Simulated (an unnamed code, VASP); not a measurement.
# Two plane-wave programs on KF

File POSCAR:

```
KF
1.0
    4.3504521506      0.0000000000      0.0000000000
   -2.1752260753      3.7676020804      0.0000000000
    0.0000000000      0.0000000000      5.3325079667
K F
2 2
Direct
    0.3333333333      0.6666666667     -0.0625000000
    0.6666666667      0.3333333333      0.4375000000
    0.3333333333      0.6666666667      0.4375000000
    0.6666666667      0.3333333333      0.9375000000
```

The input INCAR.step1:

```
PREC = Accurate
ENCUT = 520
ISMEAR = 0
SIGMA = 0.01
LREAL = False
LASPH = True
NELM = 60
NBANDS = 24
GGA = PE
ALGO = Normal
EDIFF = 1E-4
LWAVE = True
LCHARG = False
```

INCAR.step2

```
PREC = Accurate
ENCUT = 520
EDIFF = 1E-7
ISMEAR = 0
SIGMA = 0.01
LREAL = False
LASPH = True
NELM = 60
ALGO = Normal
ISIF = 2
LWAVE = False
LCHARG = True
METAGGA = R2SCAN
LMIXTAU = True
LELF = True
LVHAR = True
NBANDS = 24
ISTART = 1
```

Contents of KPOINTS:

```
regular mesh
0
Gamma
  6 6 6
```

Input for the unnamed code:

```yaml
crystal:
  lattice:
    - [4.3504521506, 0.0, 0.0]
    - [-2.1752260753, 3.7676020804, 0.0]
    - [0.0, 0.0, 5.3325079667]
  atoms:
    - { symbol: K, position: [0.3333333333, 0.6666666667, -0.0625] }
    - { symbol: K, position: [0.6666666667, 0.3333333333, 0.4375] }
    - { symbol: F, position: [0.3333333333, 0.6666666667, 0.4375] }
    - { symbol: F, position: [0.6666666667, 0.3333333333, 0.9375] }
kpoints:
  mp_grid: { grid: [6, 6, 6] }
  band_path:
    path:
      - [0.0, 0.0, 0.0]
      - [0.5, 0.0, 0.0]
      - [0.3333333333, 0.3333333333, 0.0]
      - [0.0, 0.0, 0.5]
      - [0.5, 0.0, 0.5]
      - [0.3333333333, 0.3333333333, 0.5]
    npoints: 1
hamiltonian:
  xc: r2scan
scf:
  occupations: { method: fixed }
  n_extra_bands: 5
output:
  forces: true
  stress: true
  eigenvalues: true
  write_density: true
  write_potential: true
  elf: true
  volumetric_format: npy
```

Change from the starting cell: epitaxial_xy strain -3.0%.

Alike in both runs: task single point; functional r2SCAN; k mesh 6 × 6 × 6; no spin polarisation.

```csv
,VASP,unnamed code
version,VASP 6.6.1,unnamed code
potentials or method,"VASP PAW PBE potentials, release 64 (K_sv, F)","plane waves, PAW"
plane-wave cutoff (eV),520,500
occupations,"gaussian, width 0.01 eV",fixed
valence electrons in the cell,32,32
```

```tsv
	VASP	unnamed code	unnamed code less VASP
gap on the k mesh at the Fermi level (eV)	6.14	6.14	+0.005
pressure (GPa)	1.5	1.5	-0.02
traceless stress, the component that is largest in VASP (GPa)	-1.56	-1.51	+0.050
```

VASP's potentials were made for PBE, not for r2SCAN.

Run times:

- unnamed code: 3.1 s of wall time on 4 threads of an Arm Neoverse V1, started by `dft run input.yaml --threads 4 --pin off --max-ram 4608MiB --backend cpu --events-out ev --progress --plain --runs-dir out`.

Each time is that of a single run on a host shared with other jobs, which can slow it. A run may also have computed things that aren't shown. The unnamed code was a development build. These times show the scale of the cost.
